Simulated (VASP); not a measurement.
# TbGa2O3 (P4/mmm) in VASP: a series of runs

TbGa2O3 is run at these levels: PBE; tasks: single point, relaxation of cell and atoms.

Program: VASP 6.6.1. These are calculated values, not measurements. Logs are shortened: lines on timing, memory, paths and dates and some standing lists are left out, and cuts for length are marked.

## 1. The cell of the first run

It takes space group P4/mmm (No. 123, tetragonal). Conventional cell: a = 5.778 Å, b = 5.778 Å, c = 3.704 Å, α = 90.00°, β = 90.00°, γ = 90.00°. Tb (site symmetry 4/mmm) has 4 Ga at 2.89 Å and 8 O at 3.43 Å and 2 Tb at 3.70 Å within 3.8 Å. Ga (site symmetry mmm) has 2 O at 1.85 Å within 2.5 Å. Within 2.5 Å of O (site symmetry mmm) lie 2 Ga at 1.85 Å. O (site symmetry 4/mmm) has 6 O at 2.89 to 3.70 Å and 8 Ga at 3.43 Å within 3.8 Å.

The cell was built from a structure type or drawn by symmetry, and may not be a known phase.

## 2. Single point, PBE

INCAR reads:

```
PREC     = Accurate       # precision mode
ENCUT    = 600            # plane-wave cutoff, eV
EDIFF    = 1E-6           # SCF threshold, eV
ISMEAR   = 0              # smearing method
SIGMA    = 0.2            # smearing width, eV
LREAL    = False          # projectors in reciprocal space
LASPH    = True           # aspherical terms in the spheres
NELM     = 200            # most SCF steps
ALGO     = Normal         # electronic algorithm
ISIF     = 2              # what is computed and relaxed
LWAVE    = False          # write WAVECAR
LCHARG   = False          # write CHGCAR
GGA      = PE             # functional
NBANDS   = 36             # bands
GGA_COMPAT= False        
LMAXMIX  = 6              # l up to which the mixer works
```

KPOINTS reads:

```
Automatic mesh
0
Gamma
  4 4 4
```

POSCAR reads:

```
TbGa2O3
1.0
    5.7779074890      0.0000000000      0.0000000000
    0.0000000000      5.7779074890      0.0000000000
    0.0000000000      0.0000000000      3.7035425190
Tb Ga O
1 2 3
Direct
    0.0000000000      0.0000000000      0.5000000000
    0.0000000000      0.5000000000      0.5000000000
    0.5000000000      0.0000000000      0.5000000000
    0.0000000000      0.5000000000      0.0000000000
    0.5000000000      0.0000000000      0.0000000000
    0.5000000000      0.5000000000      0.0000000000
```

Potentials or basis: VASP PAW PBE potentials, release 64 (Tb_3, Ga_d, O), 4f in core.

Launch:

```
$ cat potpaw_PBE.64/Tb_3/POTCAR potpaw_PBE.64/Ga_d/POTCAR potpaw_PBE.64/O/POTCAR > POTCAR
$ mpirun -np 1 vasp_std > vasp.out
```

OUTCAR:

```text
PREC = Accurate
   ENCUT = 600
   EDIFF = 1E-6
   ISMEAR = 0
   LREAL = False
   LASPH = True
   NELM = 200
   ISIF = 2
   GGA = PE

 ion  position               nearest neighbor table
   1  0.000  0.000  0.500-   2 2.89   3 2.89   2 2.89   3 2.89
   2  0.000  0.500  0.500-   4 1.85   4 1.85   1 2.89   1 2.89
   3  0.500  0.000  0.500-   5 1.85   5 1.85   1 2.89   1 2.89
   4  0.000  0.500  0.000-   2 1.85   2 1.85
   5  0.500  0.000  0.000-   3 1.85   3 1.85
   6  0.500  0.500  0.000-

  LATTYP: Found a simple tetragonal cell.
 ALAT       =     5.7779074890
 C/A-ratio  =     0.6409833536

  Lattice vectors:

 A1 = (   5.7779074890,   0.0000000000,   0.0000000000)
 A2 = (   0.0000000000,   5.7779074890,   0.0000000000)
 A3 = (   0.0000000000,   0.0000000000,   3.7035425190)

Analysis of symmetry for initial positions (statically):
=====================================================================
 Subroutine PRICEL returns:
 Original cell was already a primitive cell.

 Routine SETGRP: Setting up the symmetry group for a
 simple tetragonal supercell.

 Subroutine GETGRP returns: Found 16 space group operations
 (whereof 16 operations were pure point group operations)
 out of a pool of 16 trial point group operations.

The static configuration has the point symmetry D_4h.

Analysis of symmetry for dynamics (positions and initial velocities):
=====================================================================
 Subroutine PRICEL returns:
 Original cell was already a primitive cell.

 Routine SETGRP: Setting up the symmetry group for a
 simple tetragonal supercell.

 Subroutine GETGRP returns: Found 16 space group operations
 (whereof 16 operations were pure point group operations)
 out of a pool of 16 trial point group operations.

The dynamic configuration has the point symmetry D_4h.

 Subroutine INISYM returns: Found 16 space group operations
 (whereof 16 operations are pure point group operations),
 and found     1 'primitive' translations

----------------------------------------------------------------------------------------

                                     Primitive cell

  volume of cell :     123.6399

  direct lattice vectors                    reciprocal lattice vectors
     5.777907489  0.000000000  0.000000000     0.173073038  0.000000000  0.000000000
     0.000000000  5.777907489  0.000000000     0.000000000  0.173073038  0.000000000
     0.000000000  0.000000000  3.703542519     0.000000000  0.000000000  0.270011751

  length of vectors
     5.777907489  5.777907489  3.703542519     0.173073038  0.173073038  0.270011751

  position of ions in fractional coordinates (direct lattice)
     0.000000000  0.000000000  0.500000000
     0.000000000  0.500000000  0.500000000
     0.500000000  0.000000000  0.500000000
     0.000000000  0.500000000  0.000000000
     0.500000000  0.000000000  0.000000000
     0.500000000  0.500000000  0.000000000

  ion indices of the primitive-cell ions
   primitive index   ion index
                 1           1
                 2           2
                 3           3
                 4           4
                 5           5
                 6           6

----------------------------------------------------------------------------------------

 KPOINTS: Automatic mesh

Automatic generation of k-mesh.
 Grid dimensions read from file:
 generate k-points for:    4    4    4

 Generating k-lattice:

  Cartesian coordinates                     Fractional coordinates (reciprocal lattice)
     0.043268259  0.000000000  0.000000000     0.250000000  0.000000000  0.000000000
     0.000000000  0.043268259  0.000000000     0.000000000  0.250000000  0.000000000
     0.000000000  0.000000000  0.067502938     0.000000000  0.000000000  0.250000000

  Length of vectors
     0.043268259  0.043268259  0.067502938

  Shift w.r.t. Gamma in fractional coordinates (k-lattice)
     0.000000000  0.000000000  0.000000000

 Subroutine IBZKPT returns following result:
 ===========================================

 Found     18 irreducible k-points:

 Following reciprocal coordinates:
            Coordinates               Weight
  0.000000  0.000000  0.000000      1.000000
  0.250000  0.000000  0.000000      4.000000
  0.500000  0.000000  0.000000      2.000000
  0.250000  0.250000  0.000000      4.000000
  0.500000  0.250000  0.000000      4.000000
  0.500000  0.500000  0.000000      1.000000
[... 10 lines left out ...]
  0.500000  0.250000  0.500000      4.000000
  0.500000  0.500000  0.500000      1.000000
   k-points           NKPTS =     18   k-points in BZ     NKDIM =     18   number of bands    NBANDS=     36
   number of dos      NEDOS =    301   number of ions     NIONS =      6
   total plane-waves  NPLWV =  69120
   dimension x,y,z NGX =    48 NGY =   48 NGZ =   30
   dimension x,y,z NGXF=    96 NGYF=   96 NGZF=   60
   ions per type =               1   2   3
   NGX,Y,Z   is equivalent  to a cutoff of  13.81, 13.81, 13.47 a.u.
   NGXF,Y,Z  is equivalent  to a cutoff of  27.62, 27.62, 26.93 a.u.
 SYSTEM =  unknown system
   PREC   = accura    normal or accurate (medium, high low for compatibility)
   ISTART =      0    job   : 0-new  1-cont  2-samecut
   ICHARG =      2    charge: 1-file 2-atom 10-const
   ISPIN  =      1    spin polarized calculation?
   LNONCOLLINEAR =      F non collinear calculations
   LSORBIT =      F    spin-orbit coupling
   LASPH  =      T    aspherical Exc in radial PAW
   ENCUT  =  600.0 eV  44.10 Ry    6.64 a.u.  11.54 11.54  7.40*2*pi/ulx,y,z
   NELM   =    200;   NELMIN=  2; NELMDL= -5     # of ELM steps
   EDIFF  = 0.1E-05   stopping-criterion for ELM
   LREAL  =      F    real-space projection
   EDIFFG = 0.1E-04   stopping-criterion for IOM
   NSW    =      0    number of steps for IOM
   IBRION =     -1    ionic relax: 0-MD 1-quasi-New 2-CG
   NFREE  =      0    steps in history (QN), initial steepest desc. (CG)
   ISIF   =      2    stress and relaxation
   ISYM   =      2    0-nonsym 1-usesym 2-fastsym
   POTIM  = 0.5000    time-step for ionic-motion
   TEBEG  =    0.0;   TEEND  =   0.0 temperature during run
   PSTRESS=    0.0 pullay stress
   NELECT =      53.0000    total number of electrons
   NUPDOWN=      -1.0000    fix difference up-down
   EMIN   =  10.00;   EMAX   =-10.00  energy-range for DOS
   EFERMI =   0.00;   METHOD = LEGACY
   ISMEAR =     0;   SIGMA  =   0.20  broadening in eV -4-tet -1-fermi 0-gaus
   EFERMI_NEDOS =   21; number of points for ismear=-14 and -15
   IALGO  =     38    algorithm
   IMIX   =      4    mixing-type and parameters
     AMIX     =   0.40;   BMIX     =  1.00
     AMIX_MAG =   1.60;   BMIX_MAG =  1.00
  volume/ion in A,a.u.               =      20.61       139.06
  Fermi-wavevector in a.u.,A,eV,Ry     =   1.234375  2.332631 20.730963  1.523683
  Thomas-Fermi vector in A             =   2.369068
   LORBIT       =      0    0 simple, 1 ext, 2 COOP (PROOUT), +10 PAW based schemes
   GGA     = PE    functional components
   LHFCALC =     F    Hartree Fock is set to
   AEXX    =    0.0000 exact exchange contribution
   IVDW    =     0    specifies the selected vdW correction
   LEPSILON=     F    determine dielectric tensor
   LRPA    =     F    only Hartree local field effects (RPA)
 non-spin polarized calculation
 Gauss-broadening in eV      SIGMA  =   0.20
  energy-cutoff  :      600.00
  volume of cell :      123.64
 maximum number of plane-waves:      4152
 NGX is ok and might be reduce to    48
   NGX = 23   NGY = 23   NGZ = 15

 number of electron      52.9999995 magnetization

 Free energy of the ion-electron system (eV)
  ---------------------------------------------------
  ext. energy  EPLUGINS =         0.00000000
  ---------------------------------------------------
  free energy    TOTEN  =       -24.12151756 eV

  energy without entropy =      -23.93953437  energy(sigma->0) =      -24.03052597

 E-fermi :   1.6049     XC(G=0):  -9.0462

 val. band max:        1.5932337066   @ k =   0.5000   0.0000   0.2500
 cond. band min:       1.6075476828   @ k =   0.5000   0.2500   0.2500
 fundamental gap:      0.0143139761
 Fermi energy:         1.6049183677

 k-point     1 :       0.0000    0.0000    0.0000
  band No.  band energies     occupation
      1     -21.9112      2.00000
      2     -21.9112      2.00000
      3     -21.7974      2.00000
      4     -17.5873      2.00000
      5     -17.5415      2.00000
      6     -13.4941      2.00000
[... 28 lines left out ...]
     35       6.8340      0.00000
     36       7.0673      0.00000

 k-point     2 :       0.2500    0.0000    0.0000
  band No.  band energies     occupation
      1     -21.9201      2.00000
      2     -21.9113      2.00000
      3     -21.7975      2.00000
      4     -17.5763      2.00000
      5     -17.5435      2.00000
      6     -13.4944      2.00000
[... 28 lines left out ...]
     35       6.6714      0.00000
     36       7.3641      0.00000

 k-point     3 :       0.5000    0.0000    0.0000
  band No.  band energies     occupation
      1     -21.9289      2.00000
      2     -21.9114      2.00000
      3     -21.7976      2.00000
      4     -17.5608      2.00000
      5     -17.5501      2.00000
      6     -13.4947      2.00000
[... 28 lines left out ...]
     35       6.6559      0.00000
     36       7.7841      0.00000
[... 508 lines left out ...]
 k-point    17 :       0.5000    0.2500    0.5000
  band No.  band energies     occupation
      1     -22.0465      2.00000
      2     -21.8989      2.00000
      3     -21.8924      2.00000
      4     -16.7737      2.00000
      5     -16.7679      2.00000
      6     -13.4476      2.00000
[... 28 lines left out ...]
     35       6.7567      0.00000
     36       6.9496      0.00000

 k-point    18 :       0.5000    0.5000    0.5000
  band No.  band energies     occupation
      1     -22.0460      2.00000
      2     -21.8990      2.00000
      3     -21.8990      2.00000
      4     -16.7710      2.00000
      5     -16.7710      2.00000
      6     -13.4612      2.00000
[... 28 lines left out ...]
     35       6.9428      0.00000
     36       6.9678      0.00000

------------------------ aborting loop because EDIFF is reached ----------------------------------------

  FORCE on cell =-STRESS in cart. coord.  units (eV):
  Direction    XX          YY          ZZ          XY          YZ          ZX
  --------------------------------------------------------------------------------------
  -------------------------------------------------------------------------------------
  Total        0.4137053      0.4137053      0.5703950      0.0000000      0.0000000     -0.0000000
  in kB        5.3609671      5.3609671      7.3914184      0.0000000      0.0000000     -0.0000000
  external PRESSURE =       6.0377842 kB  Pullay stress =       0.0000000 kB

 VOLUME and BASIS-vectors are now :
 -----------------------------------------------------------------------------
  energy-cutoff  :      600.00
  volume of cell :      123.64
      direct lattice vectors                 reciprocal lattice vectors
     5.777907489  0.000000000  0.000000000     0.173073038  0.000000000  0.000000000
     0.000000000  5.777907489  0.000000000     0.000000000  0.173073038  0.000000000
     0.000000000  0.000000000  3.703542519     0.000000000  0.000000000  0.270011751

 POSITION                                       TOTAL-FORCE (eV/Angst)
 -----------------------------------------------------------------------------------
      0.00000      0.00000      1.85177         0.000000      0.000000      0.000000
      0.00000      2.88895      1.85177         0.000000      0.000000      0.000000
      2.88895      0.00000      1.85177         0.000000      0.000000      0.000000
      0.00000      2.88895      0.00000         0.000000      0.000000      0.000000
      2.88895      0.00000      0.00000         0.000000      0.000000      0.000000
      2.88895      2.88895      0.00000         0.000000      0.000000      0.000000
 -----------------------------------------------------------------------------------
    total drift:                                0.000000      0.000000     -0.000000

  FREE ENERGIE OF THE ION-ELECTRON SYSTEM (eV)
  ---------------------------------------------------
  free  energy   TOTEN  =       -24.1215175618 eV

  energy  without entropy=      -23.9395343745  energy(sigma->0) =      -24.03052597
```

Run time: 55 s. Hardware: 1 thread of Intel Xeon 6975P-C (Granite Rapids), shared host; peak memory 0.31 GiB.

Results:

| Item | Value |
| --- | --- |
| Free energy | -24.1215 eV |
| Pressure | 0.6 GPa |
| Band gap on the k mesh | zero (an odd number of electrons rules out a gap without spin polarisation) |

Stress tensor (GPa, compression positive):
```
0.54 0.00 0.00
0.00 0.54 0.00
0.00 0.00 0.74
```

Levels at points of the mesh, in eV from the Fermi level:
| k point | band 23 | band 24 | band 25 | band 26 | band 27 | band 28 | band 29 | band 30 | band 31 | band 32 |
| --- | --- | --- | --- | --- | --- | --- | --- | --- | --- | --- |
| (0.00, 0.00, 0.00) | -3.41 | -2.65 | -0.79 | -0.08 | -0.03 | -0.03 | 1.24 | 2.83 | 2.83 | 2.92 |
| (0.50, 0.00, 0.00) | -3.20 | -2.12 | -0.52 | -0.35 | -0.09 | -0.07 | 0.61 | 1.25 | 2.93 | 3.02 |
| (0.50, 0.50, 0.00) | -2.42 | -2.42 | -0.33 | -0.22 | -0.22 | -0.10 | 0.38 | 0.79 | 0.91 | 3.10 |
| (0.00, 0.00, 0.50) | -0.86 | 0.07 | 0.07 | 0.64 | 1.10 | 1.20 | 1.20 | 1.74 | 1.88 | 1.88 |
| (0.50, 0.00, 0.50) | -1.17 | -1.05 | -0.41 | 0.05 | 0.73 | 0.85 | 0.90 | 1.74 | 1.82 | 2.17 |
| (0.50, 0.50, 0.50) | -1.61 | -1.51 | -0.59 | -0.51 | -0.51 | 0.85 | 0.93 | 0.93 | 2.32 | 2.32 |

Caveat: the k points lie up to 0.42 Å⁻¹ apart, too coarse for converged energies and pressures of a metal; spin-orbit coupling is left out, which moves the levels of the heavy elements; the 4f electrons are frozen in the core, so they carry no moment and show no levels; an odd number of electrons without spin polarisation forces a metal; a magnetic or distorted state may lie lower; the run has no spin polarisation. With open d or f shells a metallic result of PBE can be an artefact of self-interaction; +U or a hybrid may open a gap.

## 3. Relaxation of cell and atoms, PBE

This run uses another cell than the first one, of 14.82 Å³/atom.

INCAR reads:

```
SYSTEM = TbGa2O3
  PREC = Accurate
  ENCUT = 600
  EDIFF = 1E-7
  ISMEAR = 0
  SIGMA = 0.2
  LREAL = .False.
  LASPH = .True.
  NELM = 200
  ALGO = Normal
  ISIF = 3
  LWAVE = .False.
  LCHARG = .False.
  GGA = PE
  IBRION = 2
  NSW = 36
  EDIFFG = -0.08
  GGA_COMPAT = .False.
  NELMIN = 4
  LMAXMIX = 6
```

KPOINTS reads:

```
Automatic mesh
0
Gamma
  4 4 3
  0 0 0
```

POSCAR reads:

```
TbGa2O3
1.0
    3.7615570500      0.0000000000      0.0000000000
    0.0000000000      3.7615570500      0.0000000000
    0.0000000000      0.0000000000      6.2864702000
Tb Ga O
1 2 3
Direct
    0.5000000000      0.5000000000      0.5000000000
    0.5000000000      0.5000000000      0.0000000000
    0.0000000000      0.0000000000      0.0000000000
    0.0000000000      0.0000000000      0.5000000000
    0.5000000000      0.0000000000      0.0000000000
    0.0000000000      0.5000000000      0.0000000000
```

Potentials or basis: VASP PAW PBE potentials, release 64 (Tb_3, Ga_d, O), 4f in core.

Launch:

```
$ cat potpaw_PBE.64/Tb_3/POTCAR potpaw_PBE.64/Ga_d/POTCAR potpaw_PBE.64/O/POTCAR > POTCAR
$ mpirun -np 1 vasp_std > vasp.out
```

Wall time 3.6 min (1 thread of Intel Xeon 6975P-C (Granite Rapids), shared host); peak memory 0.23 GiB.

It converged, with:

| Item | Value |
| --- | --- |
| Free energy | -31.1469 eV |
| Relaxed volume | 15.96 Å³/atom |
| Relaxed cell | a = 4.054 Å, b = 4.054 Å, c = 5.827 Å, α = 90.00°, β = 90.00°, γ = 90.00° |
| Space group after relaxing (to 0.1 Å) | P4/mmm (No. 123) |
| Energy gained by relaxing | 187.1 meV/atom |
| Ionic steps | 10 |
| Pressure after relaxing | 0.0 GPa |
| Band gap on the k mesh | zero (an odd number of electrons rules out a gap without spin polarisation) |

The path:
```tsv
step	energy change (eV)	largest force (eV/Å)	pressure (GPa)	volume (Å³)
1	0.0000	0.0000	19.60	88.95
2	-0.4923	0.0000	-10.38	113.83
3	-1.0247	0.0000	-1.40	102.00
4	-1.0248	0.0000	-1.11	101.73
5	-1.0596	0.0000	-0.87	100.29
6	-1.1168	0.0000	0.11	96.58
7	-1.1206	0.0000	0.78	94.84
8	-1.1214	0.0000	0.58	95.35
9	-1.1206	0.0000	-0.72	96.32
10	-1.1228	0.0000	0.00	95.77
```

Final structure:
```yaml
crystal:
  lattice:
    - [4.05389, 0.00000, 0.00000]
    - [0.00000, 4.05389, 0.00000]
    - [0.00000, 0.00000, 5.82736]
  atoms:
    - { symbol: Tb, position: [0.50000, 0.50000, 0.50000] }
    - { symbol: Ga, position: [0.50000, 0.50000, 0.00000] }
    - { symbol: Ga, position: [0.00000, 0.00000, 0.00000] }
    - { symbol: O, position: [0.00000, 0.00000, 0.50000] }
    - { symbol: O, position: [0.50000, 0.00000, 0.00000] }
    - { symbol: O, position: [0.00000, 0.50000, 0.00000] }
```

Levels at points of the mesh, in eV from the Fermi level:
| k point | band 22 | band 23 | band 24 | band 25 | band 26 | band 27 | band 28 | band 29 | band 30 | band 31 |
| --- | --- | --- | --- | --- | --- | --- | --- | --- | --- | --- |
| (0.00, 0.00, 0.00) | -4.39 | -4.31 | -2.97 | -2.97 | -2.82 | -2.33 | -0.20 | 0.40 | 1.52 | 1.52 |
| (0.50, 0.00, 0.00) | -5.28 | -4.38 | -3.62 | -2.96 | -0.88 | 0.75 | 1.64 | 1.68 | 1.78 | 1.79 |
| (0.50, 0.50, 0.00) | -4.02 | -3.47 | -3.47 | -3.36 | 0.13 | 0.62 | 1.20 | 1.20 | 1.72 | 2.95 |

Caveat: the k points lie up to 0.39 Å⁻¹ apart in the final cell, too coarse for converged energies and pressures of a metal; spin-orbit coupling is left out, which moves the levels of the heavy elements; the 4f electrons are frozen in the core, so they carry no moment and show no levels; an odd number of electrons without spin polarisation forces a metal; a magnetic or distorted state may lie lower; the run has no spin polarisation. With open d or f shells a metallic result of PBE can be an artefact of self-interaction; +U or a hybrid may open a gap.
